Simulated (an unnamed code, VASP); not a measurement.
**One calculation of TiAl3, two programs**

File INCAR:

```
PREC = Accurate ; ENCUT = 520
EDIFF = 1E-6 ; ISMEAR = 0
SIGMA = 0.15 ; LREAL = False
LASPH = True ; NELM = 80
ALGO = Fast ; ISIF = 2
LWAVE = False ; LCHARG = False
GGA = PS ; NBANDS = 31
```

Contents of KPOINTS:

```
regular mesh
0
Gamma
  10 8 8
```

File POSCAR:

```
TiAl3
1.0
   -3.9479576782      0.0000000000      0.0000000000
    0.0000000000      3.9479576782      3.9479576782
    0.0000000000      3.9479576782     -3.9479576782
Ti Al
2 6
Direct
    0.0000000000     -0.0033941600     -0.0033941600
    0.0000000000      0.5033941600      0.5033941600
    0.5000000000      0.7453646920      0.7546353080
    0.5000000000      0.2546353080      0.2453646920
    0.5000000000      0.7453646920      0.2453646920
    0.5000000000      0.2546353080      0.7546353080
    1.0000000000      0.4977004941      0.0022995059
    1.0000000000      0.0022995059      0.4977004941
```

Input for the unnamed code:

```yaml
crystal:
  lattice:
    - [-3.9479576782, 0.0, 0.0]
    - [0.0, 3.9479576782, 3.9479576782]
    - [0.0, 3.9479576782, -3.9479576782]
  atoms:
    - { symbol: Ti, position: [0.0, -0.00339416, -0.00339416] }
    - { symbol: Ti, position: [0.0, 0.50339416, 0.50339416] }
    - { symbol: Al, position: [0.5, 0.745364692, 0.754635308] }
    - { symbol: Al, position: [0.5, 0.254635308, 0.245364692] }
    - { symbol: Al, position: [0.5, 0.745364692, 0.245364692] }
    - { symbol: Al, position: [0.5, 0.254635308, 0.754635308] }
    - { symbol: Al, position: [1.0, 0.4977004941, 0.0022995059] }
    - { symbol: Al, position: [1.0, 0.0022995059, 0.4977004941] }
basis:
  ecutwfc: 520.0
kpoints:
  mp_grid: { grid: [10, 8, 8] }
hamiltonian:
  xc: pbesol
  pseudopotentials: { kind: paw, paw: { folder: soft_1 } }
scf:
  occupations: { method: gaussian, width: 0.15 }
output:
  forces: true
  stress: true
  eigenvalues: true
```

Change from the starting cell: mode 4 frozen in at -0.027 Å and mode 18 at -0.037 Å (largest displacements).

Alike in both runs: task single point; functional PBEsol; k mesh 10 × 8 × 8; occupations gaussian, width 0.15 eV; no spin polarisation.

|  | VASP | unnamed code |
| --- | --- | --- |
| version | VASP 6.6.1 | unnamed code |
| potentials or method | VASP PAW PBE potentials, release 64 (Ti_sv, Al) | scalar-relativistic, plane waves, PAW |
| plane-wave cutoff (eV) | 520 | 520 |
| valence electrons in the cell | 42 | 42 |

VASP gave:

```
gap on the k mesh at the Fermi level (eV)                     : none
pressure (GPa)                                                : 0.3
traceless stress, the component that is largest in VASP (GPa) : -0.17
rms of the force components (eV/Å)                            : 0.142
```

Problem. Estimate the unnamed code's values.

Solution. gap on the k mesh at the Fermi level (eV): none; pressure (GPa): 0.2; traceless stress, the component that is largest in VASP (GPa): -0.17; rms of the force components (eV/Å): 0.141.

VASP's potentials were made for PBE, not for PBEsol, and the unnamed code warns of the same on its side. Atom by atom the forces differ by 0.001 eV/Å (rms over components). A gap of «none» marks a metal or a gap that the smearing closes.

Cost of the runs:

|  | unnamed code | VASP |
| --- | --- | --- |
| wall time | 15 s | not given |
| run on | 4 threads | 1 core |
| processor | Arm Neoverse V1 | Intel Xeon Platinum 8259CL (Skylake/Cascade Lake) |
| launch command | `dft run input.yaml --threads 4 --pin off --max-ram 8192MiB --backend cpu --events-out ev --progress --plain --runs-dir out` | `mpirun -np 1 vasp_std > vasp.out` |

Each time is that of a single run on a host shared with other jobs, which can slow it. A run may also have computed things that aren't shown. The unnamed code was a development build. These times show the scale of the cost.
